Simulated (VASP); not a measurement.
# Al (C2/c) in VASP: notebook, part 2 of 2

VASP 6.6.1. Earlier steps stand in the parts before.

## (3) Single point, PBE+D3(BJ) (shear of c along a, cell held: +2.0 %, then relaxed in part)

The input, INCAR:

```
PREC = Accurate ; ENCUT = 520
EDIFF = 1E-7 ; ISMEAR = 0
SIGMA = 0.1 ; LREAL = F
LASPH = T ; NELM = 60
ALGO = Fast ; ISIF = 2
LWAVE = F ; LCHARG = T
GGA = PE ; IVDW = 12
LELF = T ; LVHAR = T
NBANDS = 14
```

The input, KPOINTS:

```
regular mesh
0
Gamma
  24 24 6
```

The input, POSCAR:

```
Al
1.0
    2.8147782361      0.0000000000      0.0000000000
   -1.4073891181      2.4376694585      0.0000000000
    0.1848359247      0.0000000000      9.2417962351
Al
4
Direct
    0.0000000000      0.0000000000      0.0000000000
    0.3333333334      0.6666666667      0.2500000000
    0.0000000000      0.0000000000      0.5000000000
    0.6666666667      0.3333333333      0.7500000000
```

Potentials or basis: VASP PAW PBE potentials, release 64 (Al).

Command:

```bash
$ cat potpaw_PBE.64/Al/POTCAR > POTCAR
$ mpirun -np 1 vasp_std > vasp.out
```

OUTCAR:

```text
PREC = Accurate
   ENCUT = 520
   EDIFF = 1E-7
   ISMEAR = 0
   LREAL = F
   LASPH = T
   NELM = 60
   ISIF = 2
   GGA = PE
   IVDW = 12
 IVDW          = 12

 ion  position               nearest neighbor table
   1  0.000  0.000  0.000-   2 2.80   4 2.80   4 2.83   2 2.83   4 2.85   2 2.85
   2  0.333  0.667  0.250-   1 2.80   3 2.80   3 2.83   1 2.83   3 2.85   1 2.85
   3  0.000  0.000  0.500-   4 2.80   2 2.80   2 2.83   4 2.83   2 2.85   4 2.85
   4  0.667  0.333  0.750-   3 2.80   1 2.80   1 2.83   3 2.83   1 2.85   3 2.85

  LATTYP: Found a base centered monoclinic cell.
 ALAT       =     2.8147782361
 B/A-ratio  =     1.7320508076
 C/A-ratio  =     3.2839689788
 COS(beta)  =    -0.0199960012

  Lattice vectors:

 A1 = (  -1.4073891181,   2.4376694585,   0.0000000000)
 A2 = (  -1.4073891180,  -2.4376694585,   0.0000000000)
 A3 = (   0.1848359247,   0.0000000000,   9.2417962351)

Analysis of symmetry for initial positions (statically):
=====================================================================
 Subroutine PRICEL returns:
 Original cell was already a primitive cell.

 Routine SETGRP: Setting up the symmetry group for a
 base centered monoclinic supercell.

 Subroutine GETGRP returns: Found  4 space group operations
 (whereof  2 operations were pure point group operations)
 out of a pool of  4 trial point group operations.

The static configuration has the point symmetry S_2 .
 The point group associated with its full space group is C_2h.

Analysis of symmetry for dynamics (positions and initial velocities):
=====================================================================
 Subroutine PRICEL returns:
 Original cell was already a primitive cell.

 Routine SETGRP: Setting up the symmetry group for a
 base centered monoclinic supercell.

 Subroutine GETGRP returns: Found  4 space group operations
 (whereof  2 operations were pure point group operations)
 out of a pool of  4 trial point group operations.

The dynamic configuration has the point symmetry S_2 .
 The point group associated with its full space group is C_2h.

 Subroutine INISYM returns: Found  4 space group operations
 (whereof  2 operations are pure point group operations),
 and found     1 'primitive' translations

----------------------------------------------------------------------------------------

                                     Primitive cell

  volume of cell :      63.4126

  direct lattice vectors                    reciprocal lattice vectors
     2.814778236  0.000000000  0.000000000     0.355267775  0.205113945 -0.007105355
    -1.407389118  2.437669458  0.000000000     0.000000000  0.410227891  0.000000000
     0.184835925  0.000000000  9.241796235     0.000000000  0.000000000  0.108204074

  length of vectors
     2.814778236  2.814778236  9.243644410     0.410289420  0.410227891  0.108204074

  position of ions in fractional coordinates (direct lattice)
     0.000000000  0.000000000  0.000000000
     0.333333333  0.666666667  0.250000000
     0.000000000  0.000000000  0.500000000
     0.666666667  0.333333333  0.750000000

  ion indices of the primitive-cell ions
   primitive index   ion index
                 1           1
[... 59 lines left out ...]
   total plane-waves  NPLWV =  40320
   dimension x,y,z NGX =    24 NGY =   24 NGZ =   70
   dimension x,y,z NGXF=    48 NGYF=   48 NGZF=  140
   ions per type =               4
   NGX,Y,Z   is equivalent  to a cutoff of  14.17, 14.17, 12.59 a.u.
   NGXF,Y,Z  is equivalent  to a cutoff of  28.35, 28.35, 25.18 a.u.
 SYSTEM =  unknown system
   PREC   = accura    normal or accurate (medium, high low for compatibility)
   ISTART =      0    job   : 0-new  1-cont  2-samecut
   ICHARG =      2    charge: 1-file 2-atom 10-const
   ISPIN  =      1    spin polarized calculation?
   LNONCOLLINEAR =      F non collinear calculations
   LSORBIT =      F    spin-orbit coupling
   LASPH  =      T    aspherical Exc in radial PAW
   ENCUT  =  520.0 eV  38.22 Ry    6.18 a.u.   5.23  5.23 17.19*2*pi/ulx,y,z
   NELM   =     60;   NELMIN=  2; NELMDL= -5     # of ELM steps
   EDIFF  = 0.1E-06   stopping-criterion for ELM
   LREAL  =      F    real-space projection
   EDIFFG = 0.1E-05   stopping-criterion for IOM
   NSW    =      0    number of steps for IOM
   IBRION =     -1    ionic relax: 0-MD 1-quasi-New 2-CG
   NFREE  =      0    steps in history (QN), initial steepest desc. (CG)
   ISIF   =      2    stress and relaxation
   ISYM   =      2    0-nonsym 1-usesym 2-fastsym
   POTIM  = 0.5000    time-step for ionic-motion
   TEBEG  =    0.0;   TEEND  =   0.0 temperature during run
   PSTRESS=    0.0 pullay stress
   NELECT =      12.0000    total number of electrons
   NUPDOWN=      -1.0000    fix difference up-down
   EMIN   =  10.00;   EMAX   =-10.00  energy-range for DOS
   EFERMI =   0.00;   METHOD = LEGACY
   ISMEAR =     0;   SIGMA  =   0.10  broadening in eV -4-tet -1-fermi 0-gaus
   EFERMI_NEDOS =   21; number of points for ismear=-14 and -15
   IALGO  =     68    algorithm
   IMIX   =      4    mixing-type and parameters
     AMIX     =   0.40;   BMIX     =  1.00
     AMIX_MAG =   1.60;   BMIX_MAG =  1.00
  volume/ion in A,a.u.               =      15.85       106.98
  Fermi-wavevector in a.u.,A,eV,Ry     =   0.939889  1.776134 12.019281  0.883392
  Thomas-Fermi vector in A             =   2.067247
   LORBIT       =      0    0 simple, 1 ext, 2 COOP (PROOUT), +10 PAW based schemes
   GGA     = PE    functional components
   LHFCALC =     F    Hartree Fock is set to
   AEXX    =    0.0000 exact exchange contribution
   IVDW    =    12    specifies the selected vdW correction
   LEPSILON=     F    determine dielectric tensor
   LRPA    =     F    only Hartree local field effects (RPA)
 non-spin polarized calculation
 RMM-DIIS sequential band-by-band and
 Gauss-broadening in eV      SIGMA  =   0.10
  energy-cutoff  :      520.00
  volume of cell :       63.41
 maximum number of plane-waves:      1724
 NGX is ok and might be reduce to    24

 number of electron      12.0000000 magnetization

 Free energy of the ion-electron system (eV)
  ---------------------------------------------------
  ext. energy  EPLUGINS =         0.00000000
  ---------------------------------------------------
  free energy    TOTEN  =       -14.90551537 eV

  energy without entropy =      -14.89808784  energy(sigma->0) =      -14.90180161

 E-fermi :   8.4263     XC(G=0): -10.3429

 val. band max:        8.4233126953   @ k =   0.4167   0.2083   0.3333
 cond. band min:       8.4268183102   @ k =  -0.2500   0.4583   0.1667
 fundamental gap:      0.0035056149
 Fermi energy:         8.4263236419

 k-point     1 :       0.0000    0.0000    0.0000
  band No.  band energies     occupation
      1      -2.9914      2.00000
      2      -1.2696      2.00000
      3      -1.2685      2.00000
      4       3.6412      2.00000
      5       3.9220      2.00000
      6      11.8397      0.00000
      7      11.8522      0.00000
      8      19.4891      0.00000
      9      19.4940      0.00000
     10      19.6290      0.00000
     11      19.6340      0.00000
     12      20.5409      0.00000
     13      20.5491      0.00000
     14      20.7374      0.00000
[... 377 lines left out ...]
      1       1.7242      2.00000
      2       3.2819      2.00000
      3       3.4558      2.00000
      4       4.6734      2.00000
      5       6.2330      2.00000
      6       6.4941      2.00000
      7       8.0911      2.00000
      8       8.7478      0.00001
      9      10.9123      0.00000
     10      11.4842      0.00000
     11      13.5549      0.00000
     12      14.7593      0.00000
     13      15.0999      0.00000
     14      15.7951      0.00000

 [... further k-points ...]

------------------------ aborting loop because EDIFF is reached ----------------------------------------

 Edisp (eV)   -1.40233

 E8    (eV) :    -0.6274

  FORCE on cell =-STRESS in cart. coord.  units (eV):
  Direction    XX          YY          ZZ          XY          YZ          ZX
  --------------------------------------------------------------------------------------
  -------------------------------------------------------------------------------------
  Total      -0.10694    -0.05451     0.10213     0.00000     0.00000    -0.25596
  in kB      -2.70201    -1.37727     2.58049     0.00000     0.00000    -6.46717
  external pressure =       -0.50 kB  Pullay stress =        0.00 kB

 VOLUME and BASIS-vectors are now :
 -----------------------------------------------------------------------------
  energy-cutoff  :      520.00
  volume of cell :       63.41
      direct lattice vectors                 reciprocal lattice vectors
     2.814778236  0.000000000  0.000000000     0.355267775  0.205113945 -0.007105355
    -1.407389118  2.437669458  0.000000000     0.000000000  0.410227891  0.000000000
     0.184835925  0.000000000  9.241796235     0.000000000  0.000000000  0.108204074

 POSITION                                       TOTAL-FORCE (eV/Angst)
 -----------------------------------------------------------------------------------
      0.00000      0.00000      0.00000        -0.000000      0.000000      0.000000
      0.04621      1.62511      2.31045         0.000000     -0.002523      0.000000
      0.09242      0.00000      4.62090        -0.000000      0.000000      0.000000
      1.54602      0.81256      6.93135        -0.000000      0.002523     -0.000000
 -----------------------------------------------------------------------------------
    total drift:                                0.000000      0.000000     -0.000000

  FREE ENERGIE OF THE ION-ELECTRON SYSTEM (eV)
  ---------------------------------------------------
  free  energy   TOTEN  =       -16.3078496244 eV

  energy  without entropy=      -16.3004220980  energy(sigma->0) =      -16.30413586
```

OSZICAR:

```text
N       E                     dE             d eps       ncg     rms          rms(c)
DAV:   1     0.633308816648E+01    0.63331E+01   -0.41621E+03 25632   0.660E+02
DAV:   2    -0.143180432049E+02   -0.20651E+02   -0.19059E+02 33388   0.897E+01
DAV:   3    -0.149970468224E+02   -0.67900E+00   -0.66956E+00 33732   0.131E+01
DAV:   4    -0.150017040806E+02   -0.46573E-02   -0.46562E-02 30240   0.135E+00
DAV:   5    -0.150017563897E+02   -0.52309E-04   -0.52309E-04 33814   0.149E-01    0.273E+00
RMM:   6    -0.149458154597E+02    0.55941E-01   -0.51760E-03 25665   0.422E-01    0.160E+00
RMM:   7    -0.149058247877E+02    0.39991E-01   -0.14428E-02 26425   0.679E-01    0.192E-01
RMM:   8    -0.149055131863E+02    0.31160E-03   -0.69332E-04 27402   0.176E-01    0.185E-02
RMM:   9    -0.149055194160E+02   -0.62296E-05   -0.10747E-04 29767   0.711E-02    0.355E-02
RMM:  10    -0.149055196843E+02   -0.26830E-06   -0.11314E-05 30072   0.239E-02    0.847E-02
RMM:  11    -0.149055167480E+02    0.29363E-05   -0.32283E-06 30370   0.105E-02    0.402E-02
RMM:  12    -0.149055156388E+02    0.11092E-05   -0.77342E-07 28117   0.593E-03    0.131E-02
RMM:  13    -0.149055155347E+02    0.10408E-06   -0.20852E-07 22828   0.276E-03    0.111E-02
RMM:  14    -0.149055154252E+02    0.10954E-06   -0.65121E-08 17109   0.186E-03    0.472E-03
RMM:  15    -0.149055153684E+02    0.56818E-07   -0.25068E-08 14159   0.108E-03
   1 F= -.16307850E+02 E0= -.16304136E+02  d E =-.742753E-02
```

stdout:

```text
POSCAR found type information on POSCAR Al
 POSCAR found :  1 types and       4 ions
 scaLAPACK will be used
 LDA part: xc-table for (Slater+PW92), standard interpolation
 POSCAR, INCAR and KPOINTS ok, starting setup
 FFT: planning ... GRIDC
 FFT: planning ... GRID_SOFT
 FFT: planning ... GRID
 WAVECAR not read
 entering main loop
```

Wall time 5 min (1 thread of Intel Xeon 6975P-C (Granite Rapids), shared host); peak memory 0.66 GiB.

Results:

- Free energy: -16.3078 eV
- Pressure: 0.0 GPa
- Band gap on the k mesh: zero (bands 6 and 7 overlap by 5.47 eV)
- Dispersion energy per atom: -0.351 eV

Forces on the atoms (eV/Å):
```
Al   0.000  0.000  0.000
Al   0.000 -0.003  0.000
Al   0.000  0.000  0.000
Al   0.000  0.003  0.000
```

Caveat: the cell differs from its parent crystal (shear of c along a, cell held: +2.0 %, then relaxed in part).
